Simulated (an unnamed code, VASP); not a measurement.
ZnO in VASP and in the unnamed code

```
Zn O
1.0
     3.23091    0.00000    0.00000
    -1.61545    2.79805    0.00000
     0.00000    0.00000    5.21561
Zn O
2 2
Cartesian
  0.0000 1.8654 0.0080
  1.6155 0.9327 2.6158
  0.0000 1.8654 1.9844
  1.6155 0.9327 4.5922
```

Alike in both runs: task single point; functional PBEsol; k mesh 15 × 15 × 8; occupations gaussian, width 0.02 eV; no spin polarisation.

|  | VASP | unnamed code |
| --- | --- | --- |
| version | VASP 6.6.1 | unnamed code |
| potentials or method | VASP PAW PBE potentials, release 64 (Zn, O) | scalar-relativistic, plane waves, PAW |
| plane-wave cutoff (eV) | 600 | 420 |
| valence electrons in the cell | 36 | 36 |

|  | VASP | unnamed code | unnamed code less VASP |
| --- | --- | --- | --- |
| gap on the k mesh at the Fermi level (eV) | 0.69 | 0.70 | +0.012 |
| least direct gap on the mesh (eV) | 0.69 | 0.70 | +0.012 |
| pressure (GPa) | 0.4 | 0.0 | -0.41 |

VASP's potentials were made for PBE, not for PBEsol, and the unnamed code warns of the same on its side.

Run times:

|  | VASP | unnamed code |
| --- | --- | --- |
| wall time | not given | 9.3 s |
| run on | 1 core | 2 threads |
| processor | Intel Xeon 8259CL | AMD EPYC 7R43 (Zen 3) |
| launch command | `mpirun -np 1 vasp_std > vasp.out` | `dft run input.yaml --threads 2 --pin off --max-ram 5120MiB --backend cpu --events-out ev --progress --plain --runs-dir out` |

Each time is that of a single run on a shared host, so it is rough. A time includes anything else that the run computed. The unnamed code was a development build. These times show the scale of the cost.
